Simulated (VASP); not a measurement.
## MgSe (lda): single point with LDA

The system is MgSe (lda).

```xyz
2
Lattice="0.0000 2.9550 2.9550 2.9550 0.0000 2.9550 2.9550 2.9550 0.0000" Properties=species:S:1:pos:R:3 pbc="T T T"
Mg    0.0000    0.0000    0.0000
Se    1.4775    1.4775    1.4775
```

* Program: VASP 6.6.1
* Task: single point
* Functional: LDA
* Potentials or basis: VASP PAW LDA potentials, release 64 (Mg, Se)
* Cutoff: 600 eV
* k mesh: 6 × 6 × 6
* Occupations: gaussian, width 0.1 eV
* Spin: no spin polarisation

The pressure is -1.1 GPa and the band gap on the k mesh is 2.48 eV, direct.

Levels at points of the mesh, in eV from the valence-band top:
```
           k point  band 1  band 2  band 3  band 4  band 5  band 6  band 7  band 8  band 9
(0.00, 0.00, 0.00)  -11.70    0.00    0.00    0.00    2.48    7.03    7.03    7.03   10.28
(0.50, 0.00, 0.00)  -11.12   -3.33   -0.38   -0.38    4.08    6.83    6.83    8.05   11.44
(0.50, 0.50, 0.00)  -10.93   -3.04   -1.15   -1.15    3.25    4.75   10.65   11.19   11.19
```

Wall time 10 s on 1 thread of Intel(R) Xeon(R) Platinum 8488C (Sapphire Rapids), with other jobs on the host, peak memory 0.17 GiB.

Expect the measured gap to be larger: semilocal functionals such as LDA lack the derivative discontinuity.
